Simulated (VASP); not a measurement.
A run of VASP 6.6.1 is set up as follows.

INCAR

```
SYSTEM = Mg
PREC = Accurate
ENCUT = 600
EDIFF = 1E-6
ISMEAR = -1
SIGMA = 0.1
LREAL = .False.
LASPH = .True.
NELM = 120
ALGO = Normal
ISIF = 2
LWAVE = .False.
LCHARG = .True.
LELF = .True.
LVHAR = .True.
NBANDS = 9
GGA_COMPAT = .False.
```

Contents of KPOINTS:

```
Automatic mesh
0
Gamma
  16 16 9
  0 0 0
```

The input POSCAR:

```
Mg
1.0
    3.1367078614      0.0000000000      0.0000000000
   -1.5683539307      2.7164686922      0.0000000000
    0.0000000000      0.0000000000      5.0790567535
Mg
2
Direct
    0.3333333333      0.6666666667      0.2500000000
    0.6666666667      0.3333333333      0.7500000000
```

Potentials or basis: VASP PAW LDA potentials, release 64 (Mg).

Launch:

```sh
$ cat potpaw_LDA.64/Mg/POTCAR > POTCAR
$ mpirun -np 1 vasp_std > vasp.out
```

Task: Predict the pressure.

Result: -0.3 GPa.

Task: Predict the band gap on the k mesh.

Result: Zero (bands 2 and 3 overlap by 2.26 eV).

The LDA single point behind this (2 atoms in its input) needed 41 s on one MPI rank of Intel Xeon (Emerald Rapids). The host was shared, so the time is rough.
